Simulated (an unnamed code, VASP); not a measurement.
## Ag: VASP beside the unnamed code

```
Ag
1.0
     0.00000    1.96138    1.96138
     1.96138    0.00000    1.96138
     1.96138    1.96138    0.00000
Ag
1
Cartesian
  0.0000 0.0000 0.0000
```

Change from the starting cell: strain -0.040 along x and y, -0.040 along z, atoms carried along.

Alike in both runs: task single point; functional r2SCAN; k mesh 20 × 20 × 20; occupations gaussian, width 0.15 eV; no spin polarisation.

```csv
,VASP,unnamed code
version,VASP 6.6.1,unnamed code
potentials or method,"VASP PAW PBE potentials, release 64 (Ag)","scalar-relativistic, plane waves, PAW"
plane-wave cutoff (eV),520,500
valence electrons in the cell,11,19
```

The unnamed code gave:

```
gap on the k mesh at the Fermi level (eV) : none
pressure (GPa)                            : 20.7
```

**Question.** Estimate VASP's values.

**Answer.** gap on the k mesh at the Fermi level (eV): none; pressure (GPa): 21.2.

VASP's potentials were made for PBE, not for r2SCAN. A gap of «none» marks a metal or a gap that the smearing closes. The functional is the same, so the differences come from potentials, cutoffs and numerics. VASP's potentials hold 11 valence electrons a cell and the unnamed code's 19, so a difference there can come from the potentials and not from the codes.

Run times:

|  | VASP | unnamed code |
| --- | --- | --- |
| wall time | not given | 6.3 s |
| run on | 1 core | 1 thread |
| processor | Intel Xeon Platinum 8488C (Sapphire Rapids) | Intel Xeon Platinum 8488C (Sapphire Rapids) |
| launch command | `mpirun -np 1 vasp_std > vasp.out` | `dft run input.yaml --threads 1 --pin off --max-ram 2560MiB --backend cpu --events-out ev --progress --plain --runs-dir out` |

Each run was timed once on a host shared with other jobs, which can slow it. A run may also have computed things that aren't shown. The unnamed code was a development build.
